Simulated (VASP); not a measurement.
# Cu in VASP: single point with PBEsol+D3(BJ)

Aim: the single point of Cu with PBEsol+D3(BJ).

All numbers are computed with VASP 6.6.1; they aren't measurements. Logs are shortened: lines on timing, memory, paths and dates and some standing lists are left out, and cuts for length are marked.

## Step 1: The cell of the first run

The cell holds a slab with vacuum, 3 atoms: a = 2.458 Å, b = 2.458 Å, c = 20.953 Å, α = 90.00°, β = 90.00°, γ = 120.00°.

## Step 2: Single point, PBEsol+D3(BJ)

Input file INCAR:

```
SYSTEM = Cu
PREC     = Accurate       ! precision mode
ENCUT    = 520            ! plane-wave cutoff, eV
EDIFF    = 1E-6           ! SCF threshold, eV
ISMEAR   = 1              ! smearing method
SIGMA    = 0.1            ! smearing width, eV
LREAL    = .False.        ! projectors in reciprocal space
LASPH    = .True.         ! aspherical terms in the spheres
NELM     = 120            ! most SCF steps
ALGO     = Normal         ! electronic algorithm
ISIF     = 2              ! what is computed and relaxed
LWAVE    = .False.        ! write WAVECAR
LCHARG   = .True.         ! write CHGCAR
LDIPOL   = .True.       
IDIPOL   = 3            
DIPOL    = 0.5 0.5 0.432
GGA      = PS             ! functional
IVDW     = 12             ! dispersion correction
LELF     = .True.         ! ELF
LVHAR    = .True.       
LVACPOTAV= .True.       
NBANDS   = 24             ! bands
GGA_COMPAT= .False.      
NELMDL   = -8
```

Input file KPOINTS:

```
regular mesh
0
Gamma
  15 15 1
  0 0 0
```

Input file POSCAR:

```
Cu
1.0
    2.4583702588      0.0000000000      0.0000000000
   -1.2291851294      2.1290110960      0.0000000000
    0.0000000000      0.0000000000     20.9526120466
Cu
3
Direct
    0.0000000000      0.0000000000      0.3340872243
    0.6666666667      0.3333333333      0.4317406682
    0.3333333333      0.6666666667      0.5289395774
```

Potentials or basis: VASP PAW PBE potentials, release 64 (Cu).

On the command line:

```bash
$ cat potpaw_PBE.64/Cu/POTCAR > POTCAR
$ mpirun -np 1 vasp_std > vasp.out
```

OUTCAR:

```text
SYSTEM = Cu
   PREC = Accurate
   ENCUT = 520
   EDIFF = 1E-6
   ISMEAR = 1
   LREAL = .False.
   LASPH = .True.
   NELM = 120
   ISIF = 2
   GGA = PS
   IVDW = 12
   NELMDL = -8
 IVDW          = 12

 ion  position               nearest neighbor table
   1  0.000  0.000  0.334-   2 2.49   2 2.49   2 2.49
   2  0.667  0.333  0.432-   3 2.48   3 2.48   3 2.48   1 2.49   1 2.49   1 2.49
   3  0.333  0.667  0.529-   2 2.48   2 2.48   2 2.48

  LATTYP: Found a hexagonal cell.
 ALAT       =     2.4583702588
 C/A-ratio  =     8.5229684062

  Lattice vectors:

 A1 = (   2.4583702588,   0.0000000000,   0.0000000000)
 A2 = (  -1.2291851294,   2.1290110960,   0.0000000000)
 A3 = (   0.0000000000,   0.0000000000,  20.9526120466)

Analysis of symmetry for initial positions (statically):
=====================================================================
 Subroutine PRICEL returns:
 Original cell was already a primitive cell.

 Routine SETGRP: Setting up the symmetry group for a
 hexagonal supercell.

 Subroutine GETGRP returns: Found  6 space group operations
 (whereof  6 operations were pure point group operations)
 out of a pool of 24 trial point group operations.

The static configuration has the point symmetry C_3v.

Analysis of symmetry for dynamics (positions and initial velocities):
=====================================================================
 Subroutine PRICEL returns:
 Original cell was already a primitive cell.

 Routine SETGRP: Setting up the symmetry group for a
 hexagonal supercell.

 Subroutine GETGRP returns: Found  6 space group operations
 (whereof  6 operations were pure point group operations)
 out of a pool of 24 trial point group operations.

The dynamic configuration has the point symmetry C_3v.

 Subroutine INISYM returns: Found  6 space group operations
 (whereof  6 operations are pure point group operations),
 and found     1 'primitive' translations

----------------------------------------------------------------------------------------

                                     Primitive cell

  volume of cell :     109.6638

  direct lattice vectors                    reciprocal lattice vectors
     2.458370259  0.000000000  0.000000000     0.406773551  0.234850819  0.000000000
    -1.229185129  2.129011096  0.000000000     0.000000000  0.469701638  0.000000000
     0.000000000  0.000000000 20.952612047     0.000000000  0.000000000  0.047726746

  length of vectors
[... 86 lines left out ...]
   EDIFFG = 0.1E-04   stopping-criterion for IOM
   NSW    =      0    number of steps for IOM
   IBRION =     -1    ionic relax: 0-MD 1-quasi-New 2-CG
   NFREE  =      0    steps in history (QN), initial steepest desc. (CG)
   ISIF   =      2    stress and relaxation
   ISYM   =      2    0-nonsym 1-usesym 2-fastsym
   POTIM  = 0.5000    time-step for ionic-motion
   TEBEG  =    0.0;   TEEND  =   0.0 temperature during run
   PSTRESS=    0.0 pullay stress
   NELECT =      33.0000    total number of electrons
   NUPDOWN=      -1.0000    fix difference up-down
   EMIN   =  10.00;   EMAX   =-10.00  energy-range for DOS
   EFERMI =   0.00;   METHOD = LEGACY
   ISMEAR =     1;   SIGMA  =   0.10  broadening in eV -4-tet -1-fermi 0-gaus
   EFERMI_NEDOS =   21; number of points for ismear=-14 and -15
   IALGO  =     38    algorithm
   IMIX   =      4    mixing-type and parameters
     AMIX     =   0.40;   BMIX     =  1.00
     AMIX_MAG =   1.60;   BMIX_MAG =  1.00
  volume/ion in A,a.u.               =      36.55       246.68
  Fermi-wavevector in a.u.,A,eV,Ry     =   1.097046  2.073117 16.374760  1.203511
  Thomas-Fermi vector in A             =   2.233399
   LORBIT       =      0    0 simple, 1 ext, 2 COOP (PROOUT), +10 PAW based schemes
   GGA     = PS    functional components
   LHFCALC =     F    Hartree Fock is set to
   AEXX    =    0.0000 exact exchange contribution
   IVDW    =    12    specifies the selected vdW correction
   LEPSILON=     F    determine dielectric tensor
   LRPA    =     F    only Hartree local field effects (RPA)
 non-spin polarized calculation
 Methfessel and Paxton  Order N= 1 SIGMA  =   0.10
  energy-cutoff  :      520.00
  volume of cell :      109.66
 maximum number of plane-waves:      2990
   NGX =  9   NGY =  9   NGZ = 77

 dipolmoment           0.000000      0.000000      0.000123 electrons x Angstroem

 number of electron      32.9999992 magnetization

 dipolmoment           0.000000      0.000000     -0.000105 electrons x Angstroem

 Free energy of the ion-electron system (eV)
  ---------------------------------------------------
  ext. energy  EPLUGINS =         0.00000000
  ---------------------------------------------------
  free energy    TOTEN  =       -11.85955121 eV

  energy without entropy =      -11.85932809  energy(sigma->0) =      -11.85947684

 E-fermi :  -0.8783     XC(G=0):  -4.8409

 val. band max:       -0.8900900862   @ k =   0.0667  -0.0000   0.0000
 cond. band min:      -0.8040376423   @ k =   0.1333   0.1333   0.0000
 fundamental gap:      0.0860524439
 Fermi energy:        -0.8782813361

 k-point     1 :       0.0000    0.0000    0.0000
  band No.  band energies     occupation
      1     -10.2702      2.00000
      2      -8.1942      2.00000
      3      -6.6766      2.00000
      4      -4.2849      2.00000
      5      -4.1730      2.00000
      6      -4.1464      2.00000
[... 637 lines left out ...]
     23       9.4503      0.00000
     24       9.7973      0.00000

 [... further k-points ...]

------------------------ aborting loop because EDIFF is reached ----------------------------------------

 Edisp (eV)   -1.02693

 E8    (eV) :    -0.6928

  FORCE on cell =-STRESS in cart. coord.  units (eV):
  Direction    XX          YY          ZZ          XY          YZ          ZX
  --------------------------------------------------------------------------------------
  -------------------------------------------------------------------------------------
  Total      -0.15461    -0.15461     0.21587     0.00000    -0.00000     0.00000
  in kB      -2.25884    -2.25884     3.15378     0.00000    -0.00000     0.00000
  external pressure =       -0.45 kB  Pullay stress =        0.00 kB

 VOLUME and BASIS-vectors are now :
 -----------------------------------------------------------------------------
  energy-cutoff  :      520.00
  volume of cell :      109.66
      direct lattice vectors                 reciprocal lattice vectors
     2.458370259  0.000000000  0.000000000     0.406773551  0.234850819  0.000000000
    -1.229185129  2.129011096  0.000000000     0.000000000  0.469701638  0.000000000
     0.000000000  0.000000000 20.952612047     0.000000000  0.000000000  0.047726746

 POSITION                                       TOTAL-FORCE (eV/Angst)
 -----------------------------------------------------------------------------------
      0.00000      0.00000      7.00000         0.000000      0.000000     -0.035787
      1.22919      0.70967      9.04609         0.000000      0.000000     -0.046188
     -0.00000      1.41934     11.08267         0.000000      0.000000      0.081976
 -----------------------------------------------------------------------------------
    total drift:                                0.000000      0.000000     -0.002015

  FREE ENERGIE OF THE ION-ELECTRON SYSTEM (eV)
  ---------------------------------------------------
  free  energy   TOTEN  =       -12.8864798009 eV

  energy  without entropy=      -12.8862566902  energy(sigma->0) =      -12.88640543

 vacuum level on the upper side and lower side of the slab         4.039         4.043
```

OSZICAR:

```text
N       E                     dE             d eps       ncg     rms          rms(c)
DAV:   1     0.255966109172E+03    0.25597E+03   -0.14187E+04  1296   0.161E+03
DAV:   2     0.156136485746E+01   -0.25440E+03   -0.24149E+03  1304   0.318E+02
DAV:   3    -0.144646969682E+02   -0.16026E+02   -0.15238E+02  1536   0.127E+02
[... 18 lines left out ...]
DAV:  22    -0.118595394234E+02   -0.96324E-05   -0.10254E-06  1000   0.117E-02    0.161E-03
DAV:  23    -0.118595431276E+02   -0.37041E-05   -0.84241E-07  1040   0.140E-02    0.913E-04
DAV:  24    -0.118595464224E+02   -0.32948E-05   -0.60318E-07  1056   0.140E-02    0.126E-03
DAV:  25    -0.118595487901E+02   -0.23677E-05   -0.22680E-07  1056   0.142E-02    0.359E-04
DAV:  26    -0.118595507388E+02   -0.19487E-05   -0.10719E-07   960   0.442E-03    0.124E-04
DAV:  27    -0.118595512055E+02   -0.46672E-06   -0.20996E-08  1008   0.175E-03
   1 F= -.12886480E+02 E0= -.12886405E+02  d E =-.223111E-03
```

stdout:

```text
POSCAR found type information on POSCAR Cu
 POSCAR found :  1 types and       3 ions
 scaLAPACK will be used
 -----------------------------------------------------------------------------
|                                                                             |
[... 23 lines left out ...]
|     field-free region was found. Please increase the size of  your cell     |
|     in the dimension of the dipole correction to obtain accurate            |
|     workfunction values.                                                    |
|                                                                             |
 -----------------------------------------------------------------------------
```

Run time: 1.9 min. Hardware: 1 thread of Intel Xeon 8481C, shared host; peak memory 0.25 GiB.

Results:

```yaml
Free_energy: -12.8865 eV
Largest_force: 0.082 eV/Å
Band_gap_on_the_k_mesh: zero (an odd number of electrons rules out a gap without spin polarisation)
Dispersion_energy_per_atom: -0.342 eV
```

Forces on the atoms (eV/Å):
```
Cu   0.000  0.000 -0.036
Cu   0.000  0.000 -0.046
Cu   0.000  0.000  0.082
```

Levels at points of the mesh, in eV from the Fermi level:
```csv
k point,band 15,band 16,band 17,band 18,band 19,band 20
"(0.00, 0.00, 0.00)",-1.94,-1.77,-1.71,-1.71,-0.43,4.39
```

Caveat: the PAW data sets were made with another functional, which shifts forces and pressure a little.

The gap in the log of VASP goes by the Fermi energy; the results here count the filled bands.